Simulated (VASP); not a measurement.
# SnO2 (P4_2/mnm) in VASP: further runs

The runs below take SnO2 through single point, with PBE.

All numbers are computed with VASP 6.6.1; they aren't measurements. Logs are shortened: lines on timing, memory, paths and dates and some standing lists are left out, and cuts for length are marked.

## 1. The cell of the first run

It takes space group P4_2/mnm (No. 136, tetragonal). The conventional cell has a = 4.827 Å, b = 4.827 Å, c = 3.238 Å, α = 90.00°, β = 90.00°, γ = 90.00°. Sn (site symmetry mmm) has 6 O at 2.09 Å within 2.8 Å. O (site symmetry m2m) has 3 Sn at 2.09 Å and 1 O at 2.64 Å within 2.8 Å.

## 2. Single point, PBE

The input, INCAR:

```
PREC = Accurate
ENCUT = 600
EDIFF = 1E-6
ISMEAR = 0
SIGMA = 0.02
LREAL = False
LASPH = True
NELM = 120
ALGO = Normal
ISIF = 2
LWAVE = False
LCHARG = False
GGA = PE
NBANDS = 35
GGA_COMPAT = False
```

The input, KPOINTS:

```
regular mesh
0
Gamma
  6 6 8
```

The input, POSCAR:

```
SnO2
1.0
    4.8274534455      0.0000000000      0.0000000000
    0.0000000000      4.8274534455      0.0000000000
    0.0000000000      0.0000000000      3.2379292909
Sn O
2 4
Direct
    0.0000000000      0.0000000000      0.0000000000
    0.5000000000      0.5000000000      0.5000000000
    0.3065971559      0.3065971559      0.0000000000
    0.6934028441      0.6934028441      0.0000000000
    0.1934028441      0.8065971559      0.5000000000
    0.8065971559      0.1934028441      0.5000000000
```

Potentials or basis: VASP PAW PBE potentials, release 64 (Sn_d, O).

On the command line:

```
cat potpaw_PBE.64/Sn_d/POTCAR potpaw_PBE.64/O/POTCAR > POTCAR
mpirun -np 1 vasp_std > vasp.out
```

OUTCAR:

```text
PREC = Accurate
   ENCUT = 600
   EDIFF = 1E-6
   ISMEAR = 0
   LREAL = False
   LASPH = True
   NELM = 120
   ISIF = 2
   GGA = PE

 ion  position               nearest neighbor table
   1  0.000  0.000  0.000-   5 2.09   6 2.09   5 2.09   6 2.09   3 2.09   4 2.09
   2  0.500  0.500  0.500-   3 2.09   4 2.09   3 2.09   4 2.09   5 2.09   6 2.09
   3  0.307  0.307  0.000-   2 2.09   2 2.09   1 2.09
   4  0.693  0.693  0.000-   2 2.09   2 2.09   1 2.09
   5  0.193  0.807  0.500-   1 2.09   1 2.09   2 2.09
   6  0.807  0.193  0.500-   1 2.09   1 2.09   2 2.09

  LATTYP: Found a simple tetragonal cell.
 ALAT       =     4.8274534455
 C/A-ratio  =     0.6707323701

  Lattice vectors:

 A1 = (   4.8274534455,   0.0000000000,   0.0000000000)
 A2 = (   0.0000000000,   4.8274534455,   0.0000000000)
 A3 = (   0.0000000000,   0.0000000000,   3.2379292909)

Analysis of symmetry for initial positions (statically):
=====================================================================
 Subroutine PRICEL returns:
 Original cell was already a primitive cell.

 Routine SETGRP: Setting up the symmetry group for a
 simple tetragonal supercell.

 Subroutine GETGRP returns: Found 16 space group operations
 (whereof  8 operations were pure point group operations)
 out of a pool of 16 trial point group operations.

The static configuration has the point symmetry D_2h.
 The point group associated with its full space group is D_4h.

Analysis of symmetry for dynamics (positions and initial velocities):
=====================================================================
 Subroutine PRICEL returns:
 Original cell was already a primitive cell.

 Routine SETGRP: Setting up the symmetry group for a
 simple tetragonal supercell.

 Subroutine GETGRP returns: Found 16 space group operations
 (whereof  8 operations were pure point group operations)
 out of a pool of 16 trial point group operations.

The dynamic configuration has the point symmetry D_2h.
 The point group associated with its full space group is D_4h.

 Subroutine INISYM returns: Found 16 space group operations
 (whereof  8 operations are pure point group operations),
 and found     1 'primitive' translations

----------------------------------------------------------------------------------------

                                     Primitive cell

  volume of cell :      75.4577

  direct lattice vectors                    reciprocal lattice vectors
     4.827453445  0.000000000  0.000000000     0.207148554  0.000000000  0.000000000
     0.000000000  4.827453445  0.000000000     0.000000000  0.207148554  0.000000000
     0.000000000  0.000000000  3.237929291     0.000000000  0.000000000  0.308839357

  length of vectors
     4.827453445  4.827453445  3.237929291     0.207148554  0.207148554  0.308839357

  position of ions in fractional coordinates (direct lattice)
     0.000000000  0.000000000  0.000000000
     0.500000000  0.500000000  0.500000000
     0.306597156  0.306597156  0.000000000
     0.693402844  0.693402844  0.000000000
     0.193402844  0.806597156  0.500000000
     0.806597156  0.193402844  0.500000000

  ion indices of the primitive-cell ions
   primitive index   ion index
                 1           1
                 2           2
                 3           3
                 4           4
                 5           5
                 6           6

----------------------------------------------------------------------------------------

 KPOINTS: regular mesh

Automatic generation of k-mesh.
 Grid dimensions read from file:
 generate k-points for:    6    6    8

 Generating k-lattice:

  Cartesian coordinates                     Fractional coordinates (reciprocal lattice)
     0.034524759  0.000000000  0.000000000     0.166666667  0.000000000  0.000000000
     0.000000000  0.034524759  0.000000000     0.000000000  0.166666667  0.000000000
     0.000000000  0.000000000  0.038604920     0.000000000  0.000000000  0.125000000

  Length of vectors
     0.034524759  0.034524759  0.038604920

  Shift w.r.t. Gamma in fractional coordinates (k-lattice)
     0.000000000  0.000000000  0.000000000

 Subroutine IBZKPT returns following result:
 ===========================================

 Found     50 irreducible k-points:

 Following reciprocal coordinates:
            Coordinates               Weight
  0.000000  0.000000  0.000000      1.000000
  0.166667  0.000000  0.000000      4.000000
  0.333333  0.000000  0.000000      4.000000
  0.500000  0.000000  0.000000      2.000000
  0.166667  0.166667  0.000000      4.000000
  0.333333  0.166667  0.000000      8.000000
[... 16 lines left out ...]
  0.333333  0.000000  0.250000      8.000000
  0.500000  0.000000  0.250000      4.000000
 [... further k-points ...]
   k-points           NKPTS =     50   k-points in BZ     NKDIM =     50   number of bands    NBANDS=     35
   number of dos      NEDOS =    301   number of ions     NIONS =      6
   total plane-waves  NPLWV =  44800
   dimension x,y,z NGX =    40 NGY =   40 NGZ =   28
   dimension x,y,z NGXF=    80 NGYF=   80 NGZF=   56
   ions per type =               2   4
   NGX,Y,Z   is equivalent  to a cutoff of  13.78, 13.78, 14.38 a.u.
   NGXF,Y,Z  is equivalent  to a cutoff of  27.55, 27.55, 28.75 a.u.
 SYSTEM =  unknown system
   PREC   = accura    normal or accurate (medium, high low for compatibility)
   ISTART =      0    job   : 0-new  1-cont  2-samecut
   ICHARG =      2    charge: 1-file 2-atom 10-const
   ISPIN  =      1    spin polarized calculation?
   LNONCOLLINEAR =      F non collinear calculations
   LSORBIT =      F    spin-orbit coupling
   LASPH  =      T    aspherical Exc in radial PAW
   ENCUT  =  600.0 eV  44.10 Ry    6.64 a.u.   9.64  9.64  6.47*2*pi/ulx,y,z
   NELM   =    120;   NELMIN=  2; NELMDL= -5     # of ELM steps
   EDIFF  = 0.1E-05   stopping-criterion for ELM
   LREAL  =      F    real-space projection
   EDIFFG = 0.1E-04   stopping-criterion for IOM
   NSW    =      0    number of steps for IOM
   IBRION =     -1    ionic relax: 0-MD 1-quasi-New 2-CG
   NFREE  =      0    steps in history (QN), initial steepest desc. (CG)
   ISIF   =      2    stress and relaxation
   ISYM   =      2    0-nonsym 1-usesym 2-fastsym
   POTIM  = 0.5000    time-step for ionic-motion
   TEBEG  =    0.0;   TEEND  =   0.0 temperature during run
   PSTRESS=    0.0 pullay stress
   NELECT =      52.0000    total number of electrons
   NUPDOWN=      -1.0000    fix difference up-down
   EMIN   =  10.00;   EMAX   =-10.00  energy-range for DOS
   EFERMI =   0.00;   METHOD = LEGACY
   ISMEAR =     0;   SIGMA  =   0.02  broadening in eV -4-tet -1-fermi 0-gaus
   EFERMI_NEDOS =   21; number of points for ismear=-14 and -15
   IALGO  =     38    algorithm
   IMIX   =      4    mixing-type and parameters
     AMIX     =   0.40;   BMIX     =  1.00
     AMIX_MAG =   1.60;   BMIX_MAG =  1.00
  volume/ion in A,a.u.               =      12.58        84.87
  Fermi-wavevector in a.u.,A,eV,Ry     =   1.446022  2.732584 28.449487  2.090978
  Thomas-Fermi vector in A             =   2.564137
   LORBIT       =      0    0 simple, 1 ext, 2 COOP (PROOUT), +10 PAW based schemes
   GGA     = PE    functional components
   LHFCALC =     F    Hartree Fock is set to
   AEXX    =    0.0000 exact exchange contribution
   IVDW    =     0    specifies the selected vdW correction
   LEPSILON=     F    determine dielectric tensor
   LRPA    =     F    only Hartree local field effects (RPA)
 non-spin polarized calculation
 Gauss-broadening in eV      SIGMA  =   0.02
  energy-cutoff  :      600.00
  volume of cell :       75.46
 maximum number of plane-waves:      2557
 NGX is ok and might be reduce to    40

 number of electron      52.0000001 magnetization

 Free energy of the ion-electron system (eV)
  ---------------------------------------------------
  ext. energy  EPLUGINS =         0.00000000
  ---------------------------------------------------
  free energy    TOTEN  =       -37.32022525 eV

  energy without entropy =      -37.32022525  energy(sigma->0) =      -37.32022525

 E-fermi :   5.6692     XC(G=0): -10.9760

 val. band max:        5.5300264934   @ k =   0.0000   0.0000   0.0000
 cond. band min:       6.2007093691   @ k =   0.0000   0.0000   0.0000
 fundamental gap:      0.6706828757
 Fermi energy:         5.6691713941

 k-point     1 :       0.0000    0.0000    0.0000
  band No.  band energies     occupation
      1     -15.5047      2.00000
      2     -14.8404      2.00000
      3     -14.6468      2.00000
      4     -14.6194      2.00000
      5     -14.6194      2.00000
      6     -14.5536      2.00000
[... 27 lines left out ...]
     34      17.0115      0.00000
     35      17.7681      0.00000

 k-point     2 :       0.1667    0.0000    0.0000
  band No.  band energies     occupation
      1     -15.4672      2.00000
      2     -14.8823      2.00000
      3     -14.6460      2.00000
      4     -14.6180      2.00000
      5     -14.6179      2.00000
      6     -14.5821      2.00000
[... 27 lines left out ...]
     34      17.1139      0.00000
     35      17.7868      0.00000

 k-point     3 :       0.3333    0.0000    0.0000
  band No.  band energies     occupation
      1     -15.3592      2.00000
      2     -15.0153      2.00000
      3     -14.6433      2.00000
      4     -14.6201      2.00000
      5     -14.6149      2.00000
      6     -14.6148      2.00000
[... 27 lines left out ...]
     34      17.4768      0.00000
     35      17.7686      0.00000
[... 723 lines left out ...]
 k-point    23 :       0.3333    0.0000    0.2500
  band No.  band energies     occupation
      1     -15.2637      2.00000
      2     -15.1419      2.00000
      3     -14.8610      2.00000
      4     -14.6788      2.00000
      5     -14.5538      2.00000
      6     -14.5470      2.00000
[... 27 lines left out ...]
     34      17.4093      0.00000
     35      17.7551      0.00000

 k-point    24 :       0.5000    0.0000    0.2500
  band No.  band energies     occupation
      1     -15.2209      2.00000
      2     -15.2209      2.00000
      3     -14.7563      2.00000
      4     -14.7563      2.00000
      5     -14.5495      2.00000
      6     -14.5495      2.00000
[... 27 lines left out ...]
     34      17.5159      0.00000
     35      17.8005      0.00000

 [... further k-points ...]

------------------------ aborting loop because EDIFF is reached ----------------------------------------

  FORCE on cell =-STRESS in cart. coord.  units (eV):
  Direction    XX          YY          ZZ          XY          YZ          ZX
  --------------------------------------------------------------------------------------
  -------------------------------------------------------------------------------------
  Total        0.1661946      0.1661946      0.3049315      0.0000000      0.0000000      0.0000000
  in kB        3.5287742      3.5287742      6.4745461      0.0000000      0.0000000      0.0000000
  external PRESSURE =       4.5106982 kB  Pullay stress =       0.0000000 kB

 VOLUME and BASIS-vectors are now :
 -----------------------------------------------------------------------------
  energy-cutoff  :      600.00
  volume of cell :       75.46
      direct lattice vectors                 reciprocal lattice vectors
     4.827453445  0.000000000  0.000000000     0.207148554  0.000000000  0.000000000
     0.000000000  4.827453445  0.000000000     0.000000000  0.207148554  0.000000000
     0.000000000  0.000000000  3.237929291     0.000000000  0.000000000  0.308839357

 POSITION                                       TOTAL-FORCE (eV/Angst)
 -----------------------------------------------------------------------------------
      0.00000      0.00000      0.00000         0.000000      0.000000      0.000000
      2.41373      2.41373      1.61896         0.000000      0.000000      0.000000
      1.48008      1.48008      0.00000        -0.013498     -0.013498     -0.000000
      3.34737      3.34737      0.00000         0.013498      0.013498      0.000000
      0.93364      3.89381      1.61896         0.013498     -0.013498      0.000000
      3.89381      0.93364      1.61896        -0.013498      0.013498      0.000000
 -----------------------------------------------------------------------------------
    total drift:                               -0.000000      0.000000     -0.000000

  FREE ENERGIE OF THE ION-ELECTRON SYSTEM (eV)
  ---------------------------------------------------
  free  energy   TOTEN  =       -37.3202252494 eV

  energy  without entropy=      -37.3202252494  energy(sigma->0) =      -37.32022525
```

Run time: 3.2 min. Hardware: 1 thread of Intel Xeon 8481C, shared host; peak memory 0.28 GiB.

Results:

| Item | Value |
| --- | --- |
| Free energy | -37.3202 eV |
| Pressure | 0.5 GPa |
| Largest force | 0.019 eV/Å |
| Band gap on the k mesh | 0.67 eV |

Forces on the atoms (eV/Å):
```
Sn   0.000  0.000  0.000
Sn   0.000  0.000  0.000
O   -0.013 -0.013  0.000
O    0.013  0.013  0.000
O    0.013 -0.013  0.000
O   -0.013  0.013  0.000
```

Stress tensor (GPa, compression positive):
```
0.35 0.00 0.00
0.00 0.35 0.00
0.00 0.00 0.65
```

Caveat: semilocal functionals underestimate gaps, and a narrow one can read as zero; spin-orbit coupling is left out, which moves the levels of the heavy elements.

## 3. Single point, PBE

The input, INCAR:

```
SYSTEM = SnO2
ALGO = Normal ; EDIFF = 1E-6
ENCUT = 600 ; GGA = PE
GGA_COMPAT = .False. ; ISIF = 2
ISMEAR = 0 ; LASPH = .True.
LCHARG = .False. ; LREAL = .False.
LWAVE = .False. ; NBANDS = 35
NELM = 120 ; PREC = Accurate
SIGMA = 0.02
```

The input, KPOINTS:

```
k-points
0
Gamma
  6 6 8
  0 0 0
```

POSCAR is that of step 2.

Potentials or basis: VASP PAW PBE potentials, release 64 (Sn_d, O).

On the command line:

```
cat potpaw_PBE.64/Sn_d/POTCAR potpaw_PBE.64/O/POTCAR > POTCAR
mpirun -np 1 vasp_std > vasp.out
```

It took 2.8 min on 1 thread of Intel Xeon 8481C, shared host; peak memory 0.28 GiB.

Results (log left out):

- Free energy: -37.3202 eV
- Pressure: 0.5 GPa
- Largest force: 0.019 eV/Å
- Band gap on the k mesh: 0.67 eV

Forces on the atoms (eV/Å):
```
Sn   0.000  0.000  0.000
Sn   0.000  0.000  0.000
O   -0.013 -0.013  0.000
O    0.013  0.013  0.000
O    0.013 -0.013  0.000
O   -0.013  0.013  0.000
```

Stress tensor (GPa, compression positive):
```
0.35 0.00 0.00
0.00 0.35 0.00
0.00 0.00 0.65
```

Levels at points of the mesh, in eV from the valence-band top:
```tsv
k point	band 22	band 23	band 24	band 25	band 26	band 27	band 28	band 29	band 30	band 31
(0.00, 0.00, 0.00)	-1.26	-1.26	-0.74	-0.74	0.00	0.67	5.69	6.06	6.06	10.12
(0.50, 0.00, 0.00)	-1.90	-1.21	-1.21	-0.61	-0.61	3.88	3.88	6.81	6.81	10.40
(0.50, 0.50, 0.00)	-1.87	-1.33	-1.33	-0.85	-0.85	4.27	4.27	7.15	7.15	10.48
(0.00, 0.00, 0.50)	-2.57	-1.53	-1.53	-1.18	-1.18	5.59	5.59	9.36	9.36	10.31
(0.50, 0.00, 0.50)	-1.66	-1.02	-1.02	-0.75	-0.75	5.85	5.85	7.61	7.61	10.58
(0.50, 0.50, 0.50)	-2.43	-0.92	-0.92	-0.78	-0.78	4.35	4.35	8.61	8.61	10.57
```

Caveat: semilocal functionals underestimate gaps, and a narrow one can read as zero; spin-orbit coupling is left out, which moves the levels of the heavy elements.
